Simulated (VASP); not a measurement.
Input of a VASP 6.6.1 run:

The input INCAR:

```
SYSTEM = SnTe
PREC = Accurate
ENCUT = 500
EDIFF = 1E-6
ISMEAR = 0
SIGMA = 0.01
LREAL = .FALSE.
LASPH = .TRUE.
NELM = 120
ALGO = Normal
ISIF = 2
LWAVE = .FALSE.
LCHARG = .FALSE.
GGA = PE
IVDW = 12
NBANDS = 17
GGA_COMPAT = .FALSE.
```

Contents of KPOINTS:

```
Automatic mesh
0
G
  10 10 10
  0 0 0
```

File POSCAR:

```
SnTe
1.0
    0.0000000000      3.1542574758      3.1542574758
    3.1542574758      0.0000000000      3.1542574758
    3.1542574758      3.1542574758      0.0000000000
Sn Te
1 1
Direct
    0.0000000000      0.0000000000      0.0000000000
    0.5000000000      0.5000000000      0.5000000000
```

Potentials or basis: VASP PAW PBE potentials, release 64 (Sn_d, Te).

The run is started by

```bash
$ cat potpaw_PBE.64/Sn_d/POTCAR potpaw_PBE.64/Te/POTCAR > POTCAR
$ mpirun -np 1 vasp_std > vasp.out
```

**Question.** Estimate the pressure.

**Answer.** -0.1 GPa.

**Question.** What does it give for the band gap on the k mesh?

**Answer.** 0.09 eV.

**Question.** What does it give for the dispersion energy per atom?

**Answer.** -0.400 eV.

Caveat: semilocal functionals underestimate gaps, and a narrow one can read as zero; spin-orbit coupling is left out, which moves the levels of the heavy elements. A k mesh can miss the band edges.

Run time: the PBE+D3(BJ) single point behind this (2 atoms in its input) took 54 s on one MPI rank of Intel Xeon (Emerald Rapids). The host was shared, so the time is rough.
